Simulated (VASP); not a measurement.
# CrCuSe2 (P1) in VASP: single point with PBE

Aim: the single point of CrCuSe2 with PBE.

All numbers are computed with VASP 6.6.1; they aren't measurements. Logs are shortened: lines on timing, memory, paths and dates and some standing lists are left out, and cuts for length are marked.

**1. The cell of the first run**

The typed cell holds 4 atoms: a = 3.694 Å, b = 3.803 Å, c = 6.847 Å, α = 75.93°, β = 108.77°, γ = 120.73°.

**2. Single point, PBE**

Contents of INCAR:

```
  PREC = Accurate
  ENCUT = 520
  EDIFF = 1E-6
  ISMEAR = -1
  SIGMA = 0.0664
  LREAL = F
  LASPH = T
  NELM = 120
  ALGO = Normal
  ISIF = 2
  LWAVE = F
  LCHARG = T
  GGA = PE
  LELF = T
  LVHAR = T
  NBANDS = 26
  GGA_COMPAT = F
```

Contents of KPOINTS:

```
Automatic mesh
0
Gamma
  6 6 3
```

Contents of POSCAR:

```
CrCuSe2
1.0
    3.6919130000     -0.0568150000     -0.0931600000
   -1.8951600000      3.2961940000     -0.0670030000
   -2.0265530000      0.8865070000      6.4794570000
Cr Se Cu
1 2 1
Direct
    0.9977420000      0.9861550000      0.0018870000
    0.1234310000      0.8636980000      0.3985330000
    0.7482310000      0.2619600000      0.2296820000
    0.2523130000      0.7599020000      0.7713270000
```

Potentials or basis: VASP PAW PBE potentials, release 64 (Cr_pv, Se, Cu).

Started as:

```sh
cat potpaw_PBE.64/Cr_pv/POTCAR potpaw_PBE.64/Se/POTCAR potpaw_PBE.64/Cu/POTCAR > POTCAR
mpirun -np 1 vasp_std > vasp.out
```

OUTCAR:

```text
PREC = Accurate
   ENCUT = 520
   EDIFF = 1E-6
   ISMEAR = -1
   LREAL = F
   LASPH = T
   NELM = 120
   ISIF = 2
   GGA = PE

 ion  position               nearest neighbor table
   1  0.998  0.986  0.002-   4 2.50   3 2.50   4 2.56   2 2.57   3 2.66   3 2.67   4 2.81
   2  0.123  0.864  0.399-   3 2.35   3 2.41   4 2.41   3 2.50   1 2.57
   3  0.748  0.262  0.230-   2 2.35   2 2.41   2 2.50   1 2.50   1 2.66   1 2.67
   4  0.252  0.760  0.771-   2 2.41   1 2.50   1 2.56   1 2.81

  LATTYP: Found a triclinic cell.
 ALAT       =    10.8565702310
 B/A-ratio  =     0.5848691019
 C/A-ratio  =     1.2830223735
 COS(alpha) =     0.0036821961
 COS(beta)  =     0.6771683115
 COS(gamma) =     0.7338308659

  Lattice vectors:

 A1 = (  -5.2588660000,  -7.3084500000,  -6.0659710000)
 A2 = (  -5.4886660000,  -3.1825640000,   0.2533230000)
 A3 = (   2.2563530000,  -5.0123930000, -12.7987510000)

Analysis of symmetry for initial positions (statically):
=====================================================================
 Subroutine PRICEL returns:
 Original cell was already a primitive cell.

 Routine SETGRP: Setting up the symmetry group for a
 triclinic supercell.

 Subroutine GETGRP returns: Found  1 space group operations
 (whereof  1 operations were pure point group operations)
 out of a pool of  2 trial point group operations.

The static configuration has the point symmetry C_1 .

Analysis of symmetry for dynamics (positions and initial velocities):
=====================================================================
 Subroutine PRICEL returns:
 Original cell was already a primitive cell.

 Routine SETGRP: Setting up the symmetry group for a
 triclinic supercell.

 Subroutine GETGRP returns: Found  1 space group operations
 (whereof  1 operations were pure point group operations)
 out of a pool of  2 trial point group operations.

The dynamic configuration has the point symmetry C_1 .

 Subroutine INISYM returns: Found  1 space group operations
 (whereof  1 operations are pure point group operations),
 and found     1 'primitive' translations

----------------------------------------------------------------------------------------

                                     Primitive cell

  volume of cell :      77.8983

  direct lattice vectors                    reciprocal lattice vectors
     3.691913000 -0.056815000 -0.093160000     0.274934577  0.159379437  0.064184160
    -1.895160000  3.296194000 -0.067003000     0.003665590  0.304663735 -0.040537042
    -2.026553000  0.886507000  6.479457000     0.003990845  0.005441995  0.154837557

  length of vectors
     3.693525190  3.802764220  6.846617759     0.324207392  0.307370590  0.154984552

  position of ions in fractional coordinates (direct lattice)
     0.997742000  0.986155000  0.001887000
     0.123431000  0.863698000  0.398533000
     0.748231000  0.261960000  0.229682000
     0.252313000  0.759902000  0.771327000

  ion indices of the primitive-cell ions
   primitive index   ion index
                 1           1
                 2           2
                 3           3
                 4           4

----------------------------------------------------------------------------------------

 KPOINTS: Automatic mesh

Automatic generation of k-mesh.
 Grid dimensions read from file:
 generate k-points for:    6    6    3

 Generating k-lattice:

  Cartesian coordinates                     Fractional coordinates (reciprocal lattice)
     0.045822430  0.026563240  0.010697360     0.166666667 -0.000000000  0.000000000
     0.000610932  0.050777289 -0.006756174     0.000000000  0.166666667 -0.000000000
     0.001330282  0.001813998  0.051612519     0.000000000  0.000000000  0.333333333

  Length of vectors
     0.054034565  0.051228432  0.051661517

  Shift w.r.t. Gamma in fractional coordinates (k-lattice)
     0.000000000  0.000000000  0.000000000

 Subroutine IBZKPT returns following result:
 ===========================================

 Found     56 irreducible k-points:

 Following reciprocal coordinates:
            Coordinates               Weight
  0.000000  0.000000  0.000000      1.000000
  0.166667  0.000000  0.000000      2.000000
  0.333333 -0.000000  0.000000      2.000000
  0.500000 -0.000000  0.000000      1.000000
 -0.000000  0.166667  0.000000      2.000000
  0.166667  0.166667  0.000000      2.000000
[... 16 lines left out ...]
  0.333333  0.000000  0.333333      2.000000
  0.500000 -0.000000  0.333333      2.000000
 [... further k-points ...]
   k-points           NKPTS =     56   k-points in BZ     NKDIM =     56   number of bands    NBANDS=     26
   number of dos      NEDOS =    301   number of ions     NIONS =      4
   total plane-waves  NPLWV =  42336
   dimension x,y,z NGX =    28 NGY =   28 NGZ =   54
   dimension x,y,z NGXF=    56 NGYF=   56 NGZF=  108
   ions per type =               1   2   1
   NGX,Y,Z   is equivalent  to a cutoff of  12.60, 12.24, 13.11 a.u.
   NGXF,Y,Z  is equivalent  to a cutoff of  25.21, 24.48, 26.22 a.u.
 SYSTEM =  unknown system
   PREC   = accura    normal or accurate (medium, high low for compatibility)
   ISTART =      0    job   : 0-new  1-cont  2-samecut
   ICHARG =      2    charge: 1-file 2-atom 10-const
   ISPIN  =      1    spin polarized calculation?
   LNONCOLLINEAR =      F non collinear calculations
   LSORBIT =      F    spin-orbit coupling
   LASPH  =      T    aspherical Exc in radial PAW
   ENCUT  =  520.0 eV  38.22 Ry    6.18 a.u.   6.87  7.07 12.73*2*pi/ulx,y,z
   NELM   =    120;   NELMIN=  2; NELMDL= -5     # of ELM steps
   EDIFF  = 0.1E-05   stopping-criterion for ELM
   LREAL  =      F    real-space projection
   EDIFFG = 0.1E-04   stopping-criterion for IOM
   NSW    =      0    number of steps for IOM
   IBRION =     -1    ionic relax: 0-MD 1-quasi-New 2-CG
   NFREE  =      0    steps in history (QN), initial steepest desc. (CG)
   ISIF   =      2    stress and relaxation
   ISYM   =      2    0-nonsym 1-usesym 2-fastsym
   POTIM  = 0.5000    time-step for ionic-motion
   TEBEG  =    0.0;   TEEND  =   0.0 temperature during run
   PSTRESS=    0.0 pullay stress
   NELECT =      35.0000    total number of electrons
   NUPDOWN=      -1.0000    fix difference up-down
   EMIN   =  10.00;   EMAX   =-10.00  energy-range for DOS
   EFERMI =   0.00;   METHOD = LEGACY
   ISMEAR =    -1;   SIGMA  =   0.07  broadening in eV -4-tet -1-fermi 0-gaus
   EFERMI_NEDOS =   21; number of points for ismear=-14 and -15
   IALGO  =     38    algorithm
   IMIX   =      4    mixing-type and parameters
     AMIX     =   0.40;   BMIX     =  1.00
     AMIX_MAG =   1.60;   BMIX_MAG =  1.00
  volume/ion in A,a.u.               =      19.47       131.42
  Fermi-wavevector in a.u.,A,eV,Ry     =   1.253877  2.369483 21.391167  1.572206
  Thomas-Fermi vector in A             =   2.387708
   LORBIT       =      0    0 simple, 1 ext, 2 COOP (PROOUT), +10 PAW based schemes
   GGA     = PE    functional components
   LHFCALC =     F    Hartree Fock is set to
   AEXX    =    0.0000 exact exchange contribution
   IVDW    =     0    specifies the selected vdW correction
   LEPSILON=     F    determine dielectric tensor
   LRPA    =     F    only Hartree local field effects (RPA)
 non-spin polarized calculation
  energy-cutoff  :      520.00
  volume of cell :       77.90
 maximum number of plane-waves:      2122
   NGX = 13   NGY = 15   NGZ = 25

 number of electron      34.9999995 magnetization

 Free energy of the ion-electron system (eV)
  ---------------------------------------------------
  ext. energy  EPLUGINS =         0.00000000
  ---------------------------------------------------
  free energy    TOTEN  =       -15.74667337 eV

  energy without entropy =      -15.64881706  energy(sigma->0) =      -15.69774521

 E-fermi :   5.4400     XC(G=0): -10.3136

 val. band max:        5.4365921127   @ k =   0.1667  -0.1667   0.3333
 cond. band min:       5.4405378375   @ k =  -0.3333  -0.0000   0.3333
 fundamental gap:      0.0039457248
 Fermi energy:         5.4400293605

 k-point     1 :       0.0000    0.0000    0.0000
  band No.  band energies     occupation
      1     -37.6268      2.00000
      2     -37.5812      2.00000
      3     -37.5420      2.00000
      4     -12.3437      2.00000
      5      -5.9678      2.00000
      6      -0.2885      2.00000
[... 18 lines left out ...]
     25      11.7936      0.00000
     26      12.4708      0.00000

 k-point     2 :       0.1667    0.0000    0.0000
  band No.  band energies     occupation
      1     -37.6294      2.00000
      2     -37.5821      2.00000
      3     -37.5421      2.00000
      4     -12.0447      2.00000
      5      -6.2195      2.00000
      6      -0.8537      2.00000
[... 18 lines left out ...]
     25      11.5967      0.00000
     26      12.7263      0.00000

 k-point     3 :       0.3333   -0.0000    0.0000
  band No.  band energies     occupation
      1     -37.6347      2.00000
      2     -37.5839      2.00000
      3     -37.5422      2.00000
      4     -11.2442      2.00000
      5      -7.1590      2.00000
      6      -1.7403      2.00000
[... 18 lines left out ...]
     25      11.6731      0.00000
     26      12.2085      0.00000

 k-point     4 :       0.5000   -0.0000    0.0000
  band No.  band energies     occupation
      1     -37.6374      2.00000
      2     -37.5848      2.00000
      3     -37.5423      2.00000
      4     -10.5923      2.00000
      5      -7.9804      2.00000
      6      -1.7886      2.00000
[... 18 lines left out ...]
     25      11.9581      0.00000
     26      12.4125      0.00000

 k-point     5 :      -0.0000    0.1667    0.0000
  band No.  band energies     occupation
      1     -37.6280      2.00000
      2     -37.5826      2.00000
      3     -37.5423      2.00000
      4     -12.0306      2.00000
      5      -6.3588      2.00000
      6      -1.3458      2.00000
[... 18 lines left out ...]
     25      11.6906      0.00000
     26      12.3501      0.00000

 k-point     6 :       0.1667    0.1667    0.0000
  band No.  band energies     occupation
      1     -37.6321      2.00000
      2     -37.5836      2.00000
      3     -37.5427      2.00000
      4     -11.4516      2.00000
      5      -7.0291      2.00000
      6      -1.6297      2.00000
[... 427 lines left out ...]
 k-point    21 :      -0.0000   -0.0000    0.3333
  band No.  band energies     occupation
      1     -37.6268      2.00000
      2     -37.5812      2.00000
      3     -37.5420      2.00000
      4     -12.3360      2.00000
      5      -6.0539      2.00000
      6      -0.1438      2.00000
[... 18 lines left out ...]
     25      12.7780      0.00000
     26      13.0388      0.00000

 k-point    22 :       0.1667   -0.0000    0.3333
  band No.  band energies     occupation
      1     -37.6294      2.00000
      2     -37.5821      2.00000
      3     -37.5421      2.00000
      4     -12.0367      2.00000
      5      -6.2805      2.00000
      6      -1.0981      2.00000
[... 18 lines left out ...]
     25      11.6497      0.00000
     26      12.5847      0.00000

 k-point    23 :       0.3333    0.0000    0.3333
  band No.  band energies     occupation
      1     -37.6347      2.00000
      2     -37.5839      2.00000
      3     -37.5422      2.00000
      4     -11.2395      2.00000
      5      -7.1670      2.00000
      6      -1.9051      2.00000
[... 18 lines left out ...]
     25      11.8515      0.00000
     26      12.0345      0.00000

 k-point    24 :       0.5000   -0.0000    0.3333
  band No.  band energies     occupation
      1     -37.6374      2.00000
      2     -37.5848      2.00000
      3     -37.5423      2.00000
      4     -10.5931      2.00000
      5      -7.9748      2.00000
      6      -1.8366      2.00000
[... 18 lines left out ...]
     25      11.4603      0.00000
     26      13.0908      0.00000

 [... further k-points ...]

------------------------ aborting loop because EDIFF is reached ----------------------------------------

  FORCE on cell =-STRESS in cart. coord.  units (eV):
  Direction    XX          YY          ZZ          XY          YZ          ZX
  --------------------------------------------------------------------------------------
  -------------------------------------------------------------------------------------
  Total        3.9379076      4.6233371      0.5936201     -0.5261192      0.1883404     -0.0265395
  in kB       80.9930813     95.0906831     12.2093070    -10.8209783      3.8736983     -0.5458527
  external PRESSURE =      62.7643571 kB  Pullay stress =       0.0000000 kB

 VOLUME and BASIS-vectors are now :
 -----------------------------------------------------------------------------
  energy-cutoff  :      520.00
  volume of cell :       77.90
      direct lattice vectors                 reciprocal lattice vectors
     3.691913000 -0.056815000 -0.093160000     0.274934577  0.159379437  0.064184160
    -1.895160000  3.296194000 -0.067003000     0.003665590  0.304663735 -0.040537042
    -2.026553000  0.886507000  6.479457000     0.003990845  0.005441995  0.154837557

 POSITION                                       TOTAL-FORCE (eV/Angst)
 -----------------------------------------------------------------------------------
      1.81083      3.19554     -0.14680        -0.050743      0.152831      1.083796
     -1.98880      3.19321      2.51291        -0.109753      0.029101      2.695154
      1.80048      1.02457      1.40096         0.229175      0.006547     -4.275928
     -2.07175      3.17424      4.92336        -0.068680     -0.188480      0.496978
 -----------------------------------------------------------------------------------
    total drift:                                0.000212      0.000108      0.002535

  FREE ENERGIE OF THE ION-ELECTRON SYSTEM (eV)
  ---------------------------------------------------
  free  energy   TOTEN  =       -15.7466733694 eV

  energy  without entropy=      -15.6488170556  energy(sigma->0) =      -15.69774521
```

Wall time 3.7 min (1 thread of Intel Xeon (Emerald Rapids), shared host); peak memory 0.27 GiB.

Results:

- Free energy: -15.7467 eV
- Pressure: 6.3 GPa
- Largest force: 4.282 eV/Å
- Band gap on the k mesh: zero (an odd number of electrons rules out a gap without spin polarisation)

Forces in eV/Å, atoms in the order of the input:
```
Cr  -0.051  0.153  1.084
Se  -0.110  0.029  2.695
Se   0.229  0.007 -4.276
Cu  -0.069 -0.188  0.497
```

Stress tensor (GPa, compression positive):
```
 8.10 -1.08 -0.05
-1.08  9.51  0.39
-0.05  0.39  1.22
```

Levels at points of the mesh, in eV from the Fermi level:
| k point | band 15 | band 16 | band 17 | band 18 | band 19 | band 20 |
| --- | --- | --- | --- | --- | --- | --- |
| (0.00, 0.00, 0.00) | -1.16 | -0.90 | -0.56 | 0.11 | 0.15 | 0.33 |
| (0.50, 0.00, 0.00) | -1.82 | -1.10 | -0.23 | 0.20 | 0.24 | 0.58 |
| (0.00, 0.50, 0.00) | -1.72 | -1.07 | -0.13 | 0.15 | 0.17 | 0.65 |
| (0.50, 0.50, 0.00) | -1.67 | -0.76 | -0.32 | 0.13 | 0.19 | 0.92 |

Caveat: the stress differs along the axes, from 1 to 10 GPa; an odd number of electrons without spin polarisation forces a metal; a magnetic or distorted state may lie lower; the run has no spin polarisation.
